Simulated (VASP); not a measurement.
# GaAs (I-4m2) in VASP: single point with HSE06

Aim: the single point of GaAs with HSE06.

All numbers are computed with VASP 6.6.1; they aren't measurements. Logs are shortened: lines on timing, memory, paths and dates and some standing lists are left out, and cuts for length are marked.

## Step 1: The cell of the first run

Symmetry: I-4m2, No. 119, tetragonal system. Conventional cell: a = 4.083 Å, b = 4.083 Å, c = 5.573 Å, α = 90.00°, β = 90.00°, γ = 90.00°. Ga (site symmetry -4m2) has 4 As at 2.47 Å within 3.3 Å. Within 3.3 Å of As (site symmetry -4m2) lie 4 Ga at 2.47 Å.

## Step 2: Single point, HSE06 (epitaxial xy strain +1.9%)

POSCAR

```
GaAs
1.0
    0.0000000000      2.8871950815      2.7866693110
    2.8871950815      0.0000000000      2.7866693110
    2.8871950815      2.8871950815      0.0000000000
Ga As
1 1
Direct
    0.0000000000      0.0000000000      0.0000000000
    0.2500000000      0.2500000000      0.2500000000
```

INCAR.step1

```
SYSTEM = GaAs
  PREC = Accurate
  ENCUT = 520
  EDIFF = 1E-5
  ISMEAR = 0
  SIGMA = 0.01
  LREAL = .False.
  LASPH = .True.
  NELM = 60
  ALGO = Normal
  ISIF = 2
  LWAVE = .True.
  NBANDS = 16
  GGA = PE
  KPAR = 4
```

INCAR.step2

```
SYSTEM = GaAs
  PREC = Accurate
  ENCUT = 520
  EDIFF = 1E-6
  ISMEAR = 0
  SIGMA = 0.01
  LREAL = .False.
  LASPH = .True.
  NELM = 60
  ALGO = Normal
  ISIF = 2
  LWAVE = .False.
  LCHARG = .True.
  GGA = PE
  LHFCALC = .True.
  HFSCREEN = 0.2079
  PRECFOCK = Normal
  LVHAR = .True.
  NBANDS = 16
  ISTART = 1
  KPAR = 4
```

KPOINTS

```
regular mesh
0
Gamma
  6 6 6
  0 0 0
```

Potentials or basis: VASP PAW PBE potentials, release 64 (Ga_d, As).

Run with:

```
cat potpaw_PBE.64/Ga_d/POTCAR potpaw_PBE.64/As/POTCAR > POTCAR
cp INCAR.step1 INCAR
mpirun -np 4 vasp_std > vasp.out
cp INCAR.step2 INCAR
mpirun -np 4 vasp_std > vasp.out
```

OUTCAR:

```text
SYSTEM = GaAs
   PREC = Accurate
   ENCUT = 520
   EDIFF = 1E-6
   ISMEAR = 0
   LREAL = .False.
   LASPH = .True.
   NELM = 60
   ISIF = 2
   GGA = PE
   LHFCALC = .True.
   HFSCREEN = 0.2079
   PRECFOCK = Normal
   ISTART = 1

 ion  position               nearest neighbor table
   1  0.000  0.000  0.000-   2 2.47   2 2.47   2 2.47   2 2.47
   2  0.250  0.250  0.250-   1 2.47   1 2.47   1 2.47   1 2.47

  LATTYP: Found a body centered tetragonal cell.
 ALAT       =     4.0831104415
 C/A-ratio  =     1.3649737625

  Lattice vectors:

 A1 = (   0.0000000000,  -2.8871950815,  -2.7866693110)
 A2 = (   0.0000000000,   2.8871950815,  -2.7866693110)
 A3 = (   2.8871950815,   0.0000000000,   2.7866693110)

Analysis of symmetry for initial positions (statically):
=====================================================================
 Subroutine PRICEL returns:
 Original cell was already a primitive cell.

 Routine SETGRP: Setting up the symmetry group for a
 body centered tetragonal supercell.

 Subroutine GETGRP returns: Found  8 space group operations
 (whereof  8 operations were pure point group operations)
 out of a pool of 16 trial point group operations.

The static configuration has the point symmetry D_2d.

Analysis of symmetry for dynamics (positions and initial velocities):
=====================================================================
 Subroutine PRICEL returns:
 Original cell was already a primitive cell.

 Routine SETGRP: Setting up the symmetry group for a
 body centered tetragonal supercell.

 Subroutine GETGRP returns: Found  8 space group operations
 (whereof  8 operations were pure point group operations)
 out of a pool of 16 trial point group operations.

The dynamic configuration has the point symmetry D_2d.

 Subroutine INISYM returns: Found  8 space group operations
 (whereof  8 operations are pure point group operations),
 and found     1 'primitive' translations

----------------------------------------------------------------------------------------

                                     Primitive cell

  volume of cell :      46.4588

  direct lattice vectors                    reciprocal lattice vectors
     0.000000000  2.887195081  2.786669311    -0.173178461  0.173178461  0.179425667
     2.887195081  0.000000000  2.786669311     0.173178461 -0.173178461  0.179425667
     2.887195081  2.887195081  0.000000000     0.173178461  0.173178461 -0.179425667

  length of vectors
     4.012657634  4.012657634  4.083110441     0.303603571  0.303603571  0.303603571

  position of ions in fractional coordinates (direct lattice)
     0.000000000  0.000000000  0.000000000
     0.250000000  0.250000000  0.250000000

  ion indices of the primitive-cell ions
   primitive index   ion index
                 1           1
                 2           2

----------------------------------------------------------------------------------------

 KPOINTS: regular mesh

Automatic generation of k-mesh.
 Grid dimensions read from file:
 generate k-points for:    6    6    6

 Generating k-lattice:

  Cartesian coordinates                     Fractional coordinates (reciprocal lattice)
    -0.028863077  0.028863077  0.029904278     0.166666667  0.000000000  0.000000000
     0.028863077 -0.028863077  0.029904278     0.000000000  0.166666667  0.000000000
     0.028863077  0.028863077 -0.029904278     0.000000000  0.000000000  0.166666667

  Length of vectors
     0.050600595  0.050600595  0.050600595

  Shift w.r.t. Gamma in fractional coordinates (k-lattice)
     0.000000000  0.000000000  0.000000000

 Subroutine IBZKPT returns following result:
 ===========================================

 Found     30 irreducible k-points:

 Following reciprocal coordinates:
            Coordinates               Weight
  0.000000  0.000000  0.000000      1.000000
  0.166667  0.000000  0.000000      8.000000
  0.333333 -0.000000  0.000000      8.000000
  0.500000  0.000000  0.000000      4.000000
  0.166667  0.166667  0.000000      2.000000
  0.333333  0.166667  0.000000      8.000000
[... 16 lines left out ...]
  0.333333  0.000000  0.333333      4.000000
  0.500000 -0.000000  0.333333     16.000000
 [... further k-points ...]
   k-points           NKPTS =     30   k-points in BZ     NKDIM =    216   number of bands    NBANDS=     16
   number of dos      NEDOS =    301   number of ions     NIONS =      2
   total plane-waves  NPLWV =  27000
   dimension x,y,z NGX =    30 NGY =   30 NGZ =   30
   dimension x,y,z NGXF=    60 NGYF=   60 NGZF=   60
   ions per type =               1   1
   NGX,Y,Z   is equivalent  to a cutoff of  12.43, 12.43, 12.21 a.u.
   NGXF,Y,Z  is equivalent  to a cutoff of  24.86, 24.86, 24.43 a.u.
 SYSTEM =  GaAs
   PREC   = accura    normal or accurate (medium, high low for compatibility)
   ISTART =      1    job   : 0-new  1-cont  2-samecut
   ICHARG =      0    charge: 1-file 2-atom 10-const
   ISPIN  =      1    spin polarized calculation?
   LNONCOLLINEAR =      F non collinear calculations
   LSORBIT =      F    spin-orbit coupling
   LASPH  =      T    aspherical Exc in radial PAW
   ENCUT  =  520.0 eV  38.22 Ry    6.18 a.u.   7.46  7.46  7.59*2*pi/ulx,y,z
   NELM   =     60;   NELMIN=  2; NELMDL=  0     # of ELM steps
   EDIFF  = 0.1E-05   stopping-criterion for ELM
   LREAL  =      F    real-space projection
   EDIFFG = 0.1E-04   stopping-criterion for IOM
   NSW    =      0    number of steps for IOM
   IBRION =     -1    ionic relax: 0-MD 1-quasi-New 2-CG
   NFREE  =      0    steps in history (QN), initial steepest desc. (CG)
   ISIF   =      2    stress and relaxation
   ISYM   =      3    0-nonsym 1-usesym 2-fastsym
   POTIM  = 0.5000    time-step for ionic-motion
   TEBEG  =    0.0;   TEEND  =   0.0 temperature during run
   PSTRESS=    0.0 pullay stress
   NELECT =      18.0000    total number of electrons
   NUPDOWN=      -1.0000    fix difference up-down
   EMIN   =  10.00;   EMAX   =-10.00  energy-range for DOS
   EFERMI =   0.00;   METHOD = LEGACY
   ISMEAR =     0;   SIGMA  =   0.01  broadening in eV -4-tet -1-fermi 0-gaus
   EFERMI_NEDOS =   21; number of points for ismear=-14 and -15
   IALGO  =     38    algorithm
   IMIX   =      1    mixing-type and parameters
     AMIX     =   0.40;   BMIX     =  1.00
     AMIX_MAG =   1.60;   BMIX_MAG =  1.00
  volume/ion in A,a.u.               =      23.23       156.76
  Fermi-wavevector in a.u.,A,eV,Ry     =   1.193465  2.255322 19.379584  1.424359
  Thomas-Fermi vector in A             =   2.329479
   LORBIT       =      0    0 simple, 1 ext, 2 COOP (PROOUT), +10 PAW based schemes
   GGA     = PE    functional components
   LHFCALC =     T    Hartree Fock is set to
   PRECFOCK=normal    Normal, Fast or Accurate (Low or Medium for compatibility)
   ENCUT4O =  -1.0   cutoff for four orbital integrals eV
   NKREDX  =     1    reduce k-point grid by
   NKREDY  =     1    reduce k-point grid by
   NKREDZ  =     1    reduce k-point grid by
   AEXX    =    0.2500 exact exchange contribution
   HFSCREEN=    0.2079 screening length (either q_TF or 0.3 A-1)
   HFSCREENC=   0.2079 screening length for correlation (either q_TF or 0.3 A-1)
   ENCUTFOCK=  -1.0 apply spherical cutoff to Coloumb kernel
   IVDW    =     0    specifies the selected vdW correction
   LEPSILON=     F    determine dielectric tensor
   LRPA    =     F    only Hartree local field effects (RPA)
 non-spin polarized calculation
 Gauss-broadening in eV      SIGMA  =   0.01
  energy-cutoff  :      520.00
  volume of cell :       46.46
 maximum number of plane-waves:      1273
 NGX is ok and might be reduce to    30

 number of electron      17.9999989 magnetization

 Free energy of the ion-electron system (eV)
  ---------------------------------------------------
  ext. energy  EPLUGINS =         0.00000000
  ---------------------------------------------------
  free energy    TOTEN  =        -9.83787982 eV

  energy without entropy =       -9.83787982  energy(sigma->0) =       -9.83787982

 E-fermi :   3.4672     XC(G=0):  -7.8701

 val. band max:        3.3880059449   @ k =   0.0000   0.0000   0.0000
 cond. band min:       4.4235513614   @ k =   0.0000   0.0000   0.0000
 fundamental gap:      1.0355454165
 Fermi energy:         3.4671824396

 k-point     1 :       0.0000    0.0000    0.0000
  band No.  band energies     occupation
      1     -14.0858      2.00000
      2     -14.0858      2.00000
      3     -14.0772      2.00000
      4     -14.0130      2.00000
      5     -14.0046      2.00000
      6     -10.4950      2.00000
[... 8 lines left out ...]
     15      13.9216      0.00000
     16      14.5666      0.00000

 k-point     2 :       0.1667    0.0000    0.0000
  band No.  band energies     occupation
      1     -14.0956      2.00000
      2     -14.0808      2.00000
      3     -14.0748      2.00000
      4     -14.0134      2.00000
      5     -14.0045      2.00000
      6     -10.1636      2.00000
[... 8 lines left out ...]
     15      13.0343      0.00000
     16      13.4217      0.00000

 k-point     3 :       0.3333   -0.0000    0.0000
  band No.  band energies     occupation
      1     -14.1186      2.00000
      2     -14.0723      2.00000
      3     -14.0671      2.00000
      4     -14.0130      2.00000
      5     -14.0028      2.00000
      6      -9.3018      2.00000
[... 8 lines left out ...]
     15      13.8552      0.00000
     16      13.8667      0.00000

 k-point     4 :       0.5000    0.0000    0.0000
  band No.  band energies     occupation
      1     -14.1299      2.00000
      2     -14.0689      2.00000
      3     -14.0639      2.00000
      4     -14.0118      2.00000
      5     -14.0010      2.00000
      6      -8.6631      2.00000
[... 8 lines left out ...]
     15      15.9412      0.00000
     16      16.3199      0.00000
[... 324 lines left out ...]
 k-point    22 :      -0.3333    0.5000    0.1667
  band No.  band energies     occupation
      1     -14.1485      2.00000
      2     -14.0546      2.00000
      3     -14.0464      2.00000
      4     -14.0270      2.00000
      5     -13.9976      2.00000
      6      -7.7898      2.00000
[... 8 lines left out ...]
     15      16.5828      0.00000
     16      17.6061      0.00000

 k-point    23 :       0.3333    0.0000    0.3333
  band No.  band energies     occupation
      1     -14.1419      2.00000
      2     -14.0541      2.00000
      3     -14.0506      2.00000
      4     -14.0207      2.00000
      5     -14.0027      2.00000
      6      -8.8940      2.00000
[... 8 lines left out ...]
     15      16.1591      0.00000
     16      17.2861      0.00000

 k-point    24 :       0.5000   -0.0000    0.3333
  band No.  band energies     occupation
      1     -14.1491      2.00000
      2     -14.0507      2.00000
      3     -14.0471      2.00000
      4     -14.0209      2.00000
      5     -14.0028      2.00000
      6      -8.1788      2.00000
[... 8 lines left out ...]
     15      16.4834      0.00000
     16      17.1666      0.00000

 [... further k-points ...]

------------------------ aborting loop because EDIFF is reached ----------------------------------------

  FORCE on cell =-STRESS in cart. coord.  units (eV):
  Direction    XX          YY          ZZ          XY          YZ          ZX
  --------------------------------------------------------------------------------------
  -------------------------------------------------------------------------------------
  Total       -0.5225523     -0.5225523      0.1333298      0.0000000      0.0000000      0.0000000
  in kB      -18.0207422    -18.0207422      4.5980121      0.0000000      0.0000000      0.0000000
  external PRESSURE =     -10.4811574 kB  Pullay stress =       0.0000000 kB

 VOLUME and BASIS-vectors are now :
 -----------------------------------------------------------------------------
  energy-cutoff  :      520.00
  volume of cell :       46.46
      direct lattice vectors                 reciprocal lattice vectors
     0.000000000  2.887195081  2.786669311    -0.173178461  0.173178461  0.179425667
     2.887195081  0.000000000  2.786669311     0.173178461 -0.173178461  0.179425667
     2.887195081  2.887195081  0.000000000     0.173178461  0.173178461 -0.179425667

 POSITION                                       TOTAL-FORCE (eV/Angst)
 -----------------------------------------------------------------------------------
      0.00000      0.00000      0.00000         0.000000      0.000000     -0.000000
      1.44360      1.44360      1.39333        -0.000000     -0.000000      0.000000
 -----------------------------------------------------------------------------------
    total drift:                                0.000001      0.000003     -0.000004

  FREE ENERGIE OF THE ION-ELECTRON SYSTEM (eV)
  ---------------------------------------------------
  free  energy   TOTEN  =        -9.8378798184 eV

  energy  without entropy=       -9.8378798184  energy(sigma->0) =       -9.83787982
```

It took 34 min on 4 MPI ranks of Oxide Virtual Turin-like, shared host; peak memory 0.27 GiB.

Results:

* Free energy: -9.8379 eV
* Pressure: -1.0 GPa
* Band gap on the k mesh: 1.04 eV

Stress tensor (GPa, compression positive):
```
-1.80  0.00  0.00
 0.00 -1.80  0.00
 0.00  0.00  0.46
```

Caveat: the cell differs from its parent crystal (epitaxial xy strain +1.9%); the PAW data sets were made with another functional, which shifts forces and pressure a little. A k mesh can miss the band edges.
